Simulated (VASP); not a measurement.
# GaSb (F-43m) in VASP: single point with LDA

Aim: the single point of GaSb with LDA.

Everything below comes from runs of VASP 6.6.1. Logs are shortened: lines on timing, memory, paths and dates and some standing lists are left out, and cuts for length are marked.

**1. The cell of the first run**

It takes space group F-43m (No. 216, cubic). The conventional cell has a = 6.049 Å, b = 6.049 Å, c = 6.049 Å, α = 90.00°, β = 90.00°, γ = 90.00°. Ga (site symmetry -43m) has 4 Sb at 2.62 Å within 3.5 Å. Sb (site symmetry -43m) has 4 Ga at 2.62 Å within 3.5 Å.

**2. Single point, LDA**

The input, POSCAR:

```
GaSb
1.0
    0.0000000000      3.0244649379      3.0244649379
    3.0244649379      0.0000000000      3.0244649379
    3.0244649379      3.0244649379      0.0000000000
Ga Sb
1 1
Direct
    0.0000000000      0.0000000000      0.0000000000
    0.2500000000      0.2500000000      0.2500000000
```

The input, INCAR.step1:

```
PREC = Accurate
ENCUT = 400
EDIFF = 1E-6
ISMEAR = 0
SIGMA = 0.1
LREAL = F
LASPH = T
NELM = 120
ALGO = Normal
ISIF = 2
LWAVE = F
LCHARG = T
NBANDS = 16
GGA_COMPAT = F
NEDOS = 2001
LORBIT = 11
```

The input, KPOINTS.step1:

```
regular mesh
0
Gamma
  12 12 12
```

The input, INCAR.step2:

```
PREC = Accurate
ENCUT = 400
EDIFF = 1E-6
ISMEAR = -5
SIGMA = 0.1
LREAL = F
LASPH = T
NELM = 120
ALGO = Normal
ISIF = 2
LWAVE = F
LCHARG = F
LORBIT = 10
NEDOS = 1001
ICHARG = 11
GGA_COMPAT = F
```

The input, KPOINTS.step2:

```
regular mesh
0
Gamma
  18 18 18
```

Potentials or basis: VASP PAW LDA potentials, release 64 (Ga_d, Sb).

Started as:

```
$ cat potpaw_LDA.64/Ga_d/POTCAR potpaw_LDA.64/Sb/POTCAR > POTCAR
$ cp INCAR.step1 INCAR
$ cp KPOINTS.step1 KPOINTS
$ mpirun -np 1 vasp_std > vasp.out
$ cp INCAR.step2 INCAR
$ cp KPOINTS.step2 KPOINTS
$ mpirun -np 1 vasp_std > vasp.out
```

OUTCAR:

```text
PREC = Accurate
   ENCUT = 400
   EDIFF = 1E-6
   ISMEAR = -5
   LREAL = F
   LASPH = T
   NELM = 120
   ISIF = 2
   LORBIT = 10
   ICHARG = 11

 ion  position               nearest neighbor table
   1  0.000  0.000  0.000-   2 2.62   2 2.62   2 2.62   2 2.62
   2  0.250  0.250  0.250-   1 2.62   1 2.62   1 2.62   1 2.62

  LATTYP: Found a face centered cubic cell.
 ALAT       =     6.0489298758

  Lattice vectors:

 A1 = (   0.0000000000,   3.0244649379,   3.0244649379)
 A2 = (   3.0244649379,   0.0000000000,   3.0244649379)
 A3 = (   3.0244649379,   3.0244649379,   0.0000000000)

Analysis of symmetry for initial positions (statically):
=====================================================================
 Subroutine PRICEL returns:
 Original cell was already a primitive cell.

 Routine SETGRP: Setting up the symmetry group for a
 face centered cubic supercell.

 Subroutine GETGRP returns: Found 24 space group operations
 (whereof 24 operations were pure point group operations)
 out of a pool of 48 trial point group operations.

The static configuration has the point symmetry T_d .

Analysis of symmetry for dynamics (positions and initial velocities):
=====================================================================
 Subroutine PRICEL returns:
 Original cell was already a primitive cell.

 Routine SETGRP: Setting up the symmetry group for a
 face centered cubic supercell.

 Subroutine GETGRP returns: Found 24 space group operations
 (whereof 24 operations were pure point group operations)
 out of a pool of 48 trial point group operations.

The dynamic configuration has the point symmetry T_d .

 Subroutine INISYM returns: Found 24 space group operations
 (whereof 24 operations are pure point group operations),
 and found     1 'primitive' translations

----------------------------------------------------------------------------------------

                                     Primitive cell

  volume of cell :      55.3319

  direct lattice vectors                    reciprocal lattice vectors
     0.000000000  3.024464938  3.024464938    -0.165318498  0.165318498  0.165318498
     3.024464938  0.000000000  3.024464938     0.165318498 -0.165318498  0.165318498
     3.024464938  3.024464938  0.000000000     0.165318498  0.165318498 -0.165318498

  length of vectors
     4.277239334  4.277239334  4.277239334     0.286340038  0.286340038  0.286340038

  position of ions in fractional coordinates (direct lattice)
     0.000000000  0.000000000  0.000000000
     0.250000000  0.250000000  0.250000000

  ion indices of the primitive-cell ions
   primitive index   ion index
                 1           1
                 2           2

----------------------------------------------------------------------------------------

 KPOINTS: regular mesh

Automatic generation of k-mesh.
 Grid dimensions read from file:
 generate k-points for:   18   18   18

 Generating k-lattice:

  Cartesian coordinates                     Fractional coordinates (reciprocal lattice)
    -0.009184361  0.009184361  0.009184361     0.055555556  0.000000000  0.000000000
     0.009184361 -0.009184361  0.009184361     0.000000000  0.055555556  0.000000000
     0.009184361  0.009184361 -0.009184361     0.000000000  0.000000000  0.055555556

  Length of vectors
     0.015907780  0.015907780  0.015907780

  Shift w.r.t. Gamma in fractional coordinates (k-lattice)
     0.000000000  0.000000000  0.000000000

 TETIRR: Found    806 inequivalent tetrahedra from    34992

 Subroutine IBZKPT returns following result:
 ===========================================

 Found    195 irreducible k-points:

 Following reciprocal coordinates:
            Coordinates               Weight
  0.000000  0.000000  0.000000      1.000000
  0.055556  0.000000  0.000000      8.000000
  0.111111  0.000000  0.000000      8.000000
  0.166667  0.000000  0.000000      8.000000
  0.222222  0.000000  0.000000      8.000000
  0.277778  0.000000  0.000000      8.000000
[... 16 lines left out ...]
 -0.277778  0.055556  0.000000     24.000000
 -0.222222  0.055556  0.000000     24.000000
 [... further k-points ...]
   k-points           NKPTS =    195   k-points in BZ     NKDIM =    195   number of bands    NBANDS=     13
   number of dos      NEDOS =   1001   number of ions     NIONS =      2
   total plane-waves  NPLWV =  21952
   dimension x,y,z NGX =    28 NGY =   28 NGZ =   28
   dimension x,y,z NGXF=    56 NGYF=   56 NGZF=   56
   ions per type =               1   1
   NGX,Y,Z   is equivalent  to a cutoff of  10.88, 10.88, 10.88 a.u.
   NGXF,Y,Z  is equivalent  to a cutoff of  21.77, 21.77, 21.77 a.u.
 SYSTEM =  unknown system
   PREC   = accura    normal or accurate (medium, high low for compatibility)
   ISTART =      0    job   : 0-new  1-cont  2-samecut
   ICHARG =     11    charge: 1-file 2-atom 10-const
   ISPIN  =      1    spin polarized calculation?
   LNONCOLLINEAR =      F non collinear calculations
   LSORBIT =      F    spin-orbit coupling
   LASPH  =      T    aspherical Exc in radial PAW
   ENCUT  =  400.0 eV  29.40 Ry    5.42 a.u.   6.98  6.98  6.98*2*pi/ulx,y,z
   NELM   =    120;   NELMIN=  2; NELMDL=  0     # of ELM steps
   EDIFF  = 0.1E-05   stopping-criterion for ELM
   LREAL  =      F    real-space projection
   EDIFFG = 0.1E-04   stopping-criterion for IOM
   NSW    =      0    number of steps for IOM
   IBRION =     -1    ionic relax: 0-MD 1-quasi-New 2-CG
   NFREE  =      0    steps in history (QN), initial steepest desc. (CG)
   ISIF   =      2    stress and relaxation
   ISYM   =      2    0-nonsym 1-usesym 2-fastsym
   POTIM  = 0.5000    time-step for ionic-motion
   TEBEG  =    0.0;   TEEND  =   0.0 temperature during run
   PSTRESS=    0.0 pullay stress
   NELECT =      18.0000    total number of electrons
   NUPDOWN=      -1.0000    fix difference up-down
   EMIN   =  10.00;   EMAX   =-10.00  energy-range for DOS
   EFERMI =   0.00;   METHOD = LEGACY
   ISMEAR =    -5;   SIGMA  =   0.10  broadening in eV -4-tet -1-fermi 0-gaus
   EFERMI_NEDOS =   21; number of points for ismear=-14 and -15
   IALGO  =     38    algorithm
   IMIX   =      4    mixing-type and parameters
     AMIX     =   0.40;   BMIX     =  1.00
     AMIX_MAG =   1.60;   BMIX_MAG =  1.00
  volume/ion in A,a.u.               =      27.67       186.70
  Fermi-wavevector in a.u.,A,eV,Ry     =   1.125919  2.127678 17.248016  1.267693
  Thomas-Fermi vector in A             =   2.262598
   LORBIT       =     10    0 simple, 1 ext, 2 COOP (PROOUT), +10 PAW based schemes
   GGA     = CA    functional components
   LHFCALC =     F    Hartree Fock is set to
   AEXX    =    0.0000 exact exchange contribution
   IVDW    =     0    specifies the selected vdW correction
   LEPSILON=     F    determine dielectric tensor
   LRPA    =     F    only Hartree local field effects (RPA)
 non-spin polarized calculation
 Fermi weights with tetrahedron method with Bloechl corrections
  energy-cutoff  :      400.00
  volume of cell :       55.33
 maximum number of plane-waves:      1019

 number of electron      17.9999999 magnetization

 Free energy of the ion-electron system (eV)
  ---------------------------------------------------
  ext. energy  EPLUGINS =         0.00000000
  ---------------------------------------------------
  free energy    TOTEN  =        -8.67520715 eV

  energy without entropy =       -8.67520715  energy(sigma->0) =       -8.67520715

 E-fermi :   5.0599     XC(G=0):  -9.5442

 val. band max:        5.0341294032   @ k =   0.0000   0.0000   0.0000
 cond. band min:       5.1549312309   @ k =   0.0000   0.0000   0.0000
 fundamental gap:      0.1208018277
 Fermi energy:         5.0598500322

 k-point     1 :       0.0000    0.0000    0.0000
  band No.  band energies     occupation
      1     -10.1773      2.00000
      2     -10.1773      2.00000
      3     -10.1773      2.00000
      4     -10.1215      2.00000
      5     -10.1215      2.00000
      6      -6.7228      2.00000
      7       5.0341      2.00000
      8       5.0341      2.00000
      9       5.0341      2.00000
     10       5.1549      0.00000
     11       7.7767      0.00000
     12       7.7767      0.00000
     13       7.7767      0.00000

 k-point     2 :       0.0556    0.0000    0.0000
  band No.  band energies     occupation
      1     -10.1783      2.00000
      2     -10.1769      2.00000
      3     -10.1769      2.00000
      4     -10.1215      2.00000
      5     -10.1215      2.00000
      6      -6.6896      2.00000
      7       4.1998      2.00000
      8       4.9728      2.00000
      9       4.9728      2.00000
     10       5.7822      0.00000
     11       7.8592      0.00000
     12       7.8592      0.00000
     13       7.8838      0.00000

 k-point     3 :       0.1111    0.0000    0.0000
  band No.  band energies     occupation
      1     -10.1812      2.00000
      2     -10.1757      2.00000
      3     -10.1757      2.00000
      4     -10.1218      2.00000
      5     -10.1218      2.00000
      6      -6.5909      2.00000
      7       3.2389      2.00000
      8       4.8143      2.00000
      9       4.8143      2.00000
     10       6.0806      0.00000
     11       8.0724      0.00000
     12       8.0724      0.00000
     13       8.3009      0.00000
[... 305 lines left out ...]
 k-point    23 :      -0.2778    0.0556    0.0000
  band No.  band energies     occupation
      1     -10.1986      2.00000
      2     -10.1692      2.00000
      3     -10.1682      2.00000
      4     -10.1228      2.00000
      5     -10.1216      2.00000
      6      -5.8164      2.00000
      7       0.2035      2.00000
      8       3.6742      2.00000
      9       4.2562      2.00000
     10       6.0070      0.00000
     11       8.6502      0.00000
     12       8.8636      0.00000
     13      10.8168      0.00000

 k-point    24 :      -0.2222    0.0556    0.0000
  band No.  band energies     occupation
      1     -10.1934      2.00000
      2     -10.1713      2.00000
      3     -10.1701      2.00000
      4     -10.1228      2.00000
      5     -10.1216      2.00000
      6      -6.0968      2.00000
      7       1.0268      2.00000
      8       3.8512      2.00000
      9       4.4656      2.00000
     10       6.1522      0.00000
     11       8.4870      0.00000
     12       8.7495      0.00000
     13      10.0981      0.00000

 [... further k-points ...]

------------------------ aborting loop because EDIFF is reached ----------------------------------------

  FORCE on cell =-STRESS in cart. coord.  units (eV):
  Direction    XX          YY          ZZ          XY          YZ          ZX
  --------------------------------------------------------------------------------------
  -------------------------------------------------------------------------------------
  Total        0.0194584      0.0194584      0.0194584      0.0000000      0.0000000      0.0000000
  in kB        0.5634330      0.5634330      0.5634330      0.0000000      0.0000000      0.0000000
  external PRESSURE =       0.5634330 kB  Pullay stress =       0.0000000 kB

 VOLUME and BASIS-vectors are now :
 -----------------------------------------------------------------------------
  energy-cutoff  :      400.00
  volume of cell :       55.33
      direct lattice vectors                 reciprocal lattice vectors
     0.000000000  3.024464938  3.024464938    -0.165318498  0.165318498  0.165318498
     3.024464938  0.000000000  3.024464938     0.165318498 -0.165318498  0.165318498
     3.024464938  3.024464938  0.000000000     0.165318498  0.165318498 -0.165318498

 POSITION                                       TOTAL-FORCE (eV/Angst)
 -----------------------------------------------------------------------------------
      0.00000      0.00000      0.00000         0.000000      0.000000      0.000000
      1.51223      1.51223      1.51223        -0.000000     -0.000000     -0.000000
 -----------------------------------------------------------------------------------
    total drift:                                0.000001      0.000001      0.000001

  FREE ENERGIE OF THE ION-ELECTRON SYSTEM (eV)
  ---------------------------------------------------
  free  energy   TOTEN  =        -8.6752071465 eV

  energy  without entropy=       -8.6752071465  energy(sigma->0) =       -8.67520715

 total charge

# of ion       s       p       d       tot
------------------------------------------
    1        0.921   0.800   9.966  11.687
    2        1.136   1.364   0.032   2.531
--------------------------------------------------
tot          2.057   2.164   9.998  14.218
```

Wall time 60 s (1 thread of Intel Xeon 8481C, shared host); peak memory 0.22 GiB.

What came out:

| Item | Value |
| --- | --- |
| Valence electrons inside the program's atomic spheres | Ga 11.69; Sb 2.53 |

Levels at points of the mesh, in eV from the valence-band top:
| k point | band 5 | band 6 | band 7 | band 8 | band 9 | band 10 | band 11 | band 12 | band 13 |
| --- | --- | --- | --- | --- | --- | --- | --- | --- | --- |
| (0.00, 0.00, 0.00) | -15.16 | -11.76 | 0.00 | 0.00 | 0.00 | 0.12 | 2.74 | 2.74 | 2.74 |
| (0.50, 0.00, 0.00) | -15.16 | -10.05 | -6.57 | -1.21 | -1.21 | 0.37 | 3.72 | 3.72 | 6.29 |
| (0.50, 0.50, 0.00) | -15.15 | -9.17 | -7.01 | -2.70 | -2.70 | 0.80 | 1.10 | 8.80 | 8.80 |

Caveat: spin-orbit coupling is left out, which moves the levels of the heavy elements.
